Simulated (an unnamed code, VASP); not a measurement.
MgW in VASP and in the unnamed code

```
CELL_PARAMETERS angstrom
1.68909 -2.13628 0.00000
1.68909 2.13628 0.00000
0.00000 0.00000 4.73932
ATOMIC_POSITIONS crystal
Mg 0.50000 0.50000 0.50000
W 0.00000 0.00000 0.00000
```

Change from the starting cell: the structure that the rattled cell fell into.

Alike in both runs: functional PBE; k mesh 18 × 18 × 10; occupations gaussian, width 0.1 eV; no spin polarisation.

The unnamed code relaxed the structure, and its values are those at the end. VASP's run is a single point on that final structure, the one shown.

|  | VASP | unnamed code |
| --- | --- | --- |
| version | VASP 6.6.1 | unnamed code |
| potentials or method | VASP PAW PBE potentials, release 64 (Mg, W_sv) | scalar-relativistic, plane waves, PAW |
| plane-wave cutoff (eV) | 520 | 420 |
| valence electrons in the cell | 16 | 24 |

|  | VASP | unnamed code | unnamed code less VASP |
| --- | --- | --- | --- |
| gap on the k mesh at the Fermi level (eV) | none | none | - |
| pressure (GPa) | 0.1 | 0.0 | -0.06 |

A gap of «none» marks a metal or a gap that the smearing closes. VASP's potentials hold 16 valence electrons a cell and the unnamed code's 24, so a difference there can come from the potentials and not from the codes.

Spin-orbit coupling is off throughout.

Time and hardware:

|  | VASP | unnamed code |
| --- | --- | --- |
| wall time | not given | 75 s |
| run on | 1 core | 1 thread |
| processor | Intel Xeon 8259CL | Intel Xeon Platinum 8488C (Sapphire Rapids) |
| launch command | `mpirun -np 1 vasp_std > vasp.out` | `dft run input.yaml --threads 1 --pin off --max-ram 2560MiB --backend cpu --events-out ev --progress --plain --runs-dir out` |

Each time is that of a single run on a host shared with other jobs, which can slow it. The unnamed code's time covers its whole relaxation, of 7 steps. The unnamed code was a development build. These times show the scale of the cost.
